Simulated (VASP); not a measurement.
Here is a VASP 6.6.1 calculation.

The input POSCAR:

```
Si3N4
1.0
   -3.2373500000      3.2373500000      3.2373500000
    3.2373500000     -3.2373500000      3.2373500000
    3.2373500000      3.2373500000     -3.2373500000
Si N
6 8
Direct
    0.2500000000      0.1250000000      0.8750000000
    0.8750000000      0.2500000000      0.1250000000
    0.7500000000      0.3750000000      0.6250000000
    0.6250000000      0.7500000000      0.3750000000
    0.1250000000      0.8750000000      0.2500000000
    0.3750000000      0.6250000000      0.7500000000
    0.5631162813      0.5631162813      0.5631162813
    0.4368837187      0.5000000000      0.0000000000
    0.5000000000      0.0000000000      0.9368837187
    0.0000000000      0.4368837187      0.5000000000
    0.9368837187      0.5000000000      0.0000000000
    0.0631162813      0.0631162813      0.0631162813
    0.0000000000      0.9368837187      0.5000000000
    0.5000000000      0.0000000000      0.4368837187
```

The input INCAR.step1:

```
PREC     = Accurate       # precision mode
ENCUT    = 520            # plane-wave cutoff, eV
ISMEAR   = 0              # smearing method
SIGMA    = 0.02           # smearing width, eV
LREAL    = False          # projectors in reciprocal space
LASPH    = True           # aspherical terms in the spheres
NELM     = 100            # most SCF steps
NBANDS   = 45             # bands
GGA      = PE             # functional
ALGO     = Normal         # electronic algorithm
EDIFF    = 1E-4           # SCF threshold, eV
LWAVE    = True           # write WAVECAR
LCHARG   = False          # write CHGCAR
```

INCAR.step2

```
PREC     = Accurate       # precision mode
ENCUT    = 520            # plane-wave cutoff, eV
EDIFF    = 1E-6           # SCF threshold, eV
ISMEAR   = 0              # smearing method
SIGMA    = 0.02           # smearing width, eV
LREAL    = False          # projectors in reciprocal space
LASPH    = True           # aspherical terms in the spheres
NELM     = 100            # most SCF steps
ALGO     = Normal         # electronic algorithm
ISIF     = 2              # what is computed and relaxed
LWAVE    = False          # write WAVECAR
LCHARG   = True           # write CHGCAR
METAGGA  = R2SCAN         # meta-GGA
LMIXTAU  = True         
LELF     = True           # ELF
LVHAR    = True         
NBANDS   = 45             # bands
ISTART   = 1
```

File KPOINTS:

```
Automatic mesh
0
Gamma
  6 6 6
```

Potentials or basis: VASP PAW PBE potentials, release 64 (Si, N).

The run is started by

```sh
$ cat potpaw_PBE.64/Si/POTCAR potpaw_PBE.64/N/POTCAR > POTCAR
$ cp INCAR.step1 INCAR
$ mpirun -np 1 vasp_std > vasp.out
$ cp INCAR.step2 INCAR
$ mpirun -np 1 vasp_std > vasp.out
```

Question: Estimate the largest force.

Answer: 0.017 eV/Å.

Question: Predict the band gap on the k mesh.

Answer: 4.69 eV (least direct gap 4.87 eV).

Forces on the atoms (eV/Å):
```
Si   0.000  0.000  0.000
Si   0.000  0.000  0.000
Si   0.000  0.000  0.000
Si   0.000  0.000  0.000
Si   0.000  0.000  0.000
Si   0.000  0.000  0.000
N    0.010  0.010  0.010
N    0.010 -0.010 -0.010
N   -0.010 -0.010  0.010
N   -0.010  0.010 -0.010
N    0.010 -0.010 -0.010
N    0.010  0.010  0.010
N   -0.010  0.010 -0.010
N   -0.010 -0.010  0.010
```

Caveat: the cell stands under tension; the PAW data sets were made with another functional, which shifts forces and pressure a little. A k mesh can miss the band edges.

The r2SCAN single point behind this (14 atoms in its input) needed 5.4 min of wall time on one MPI rank of AMD EPYC 9755. The host was shared, so the time is rough.
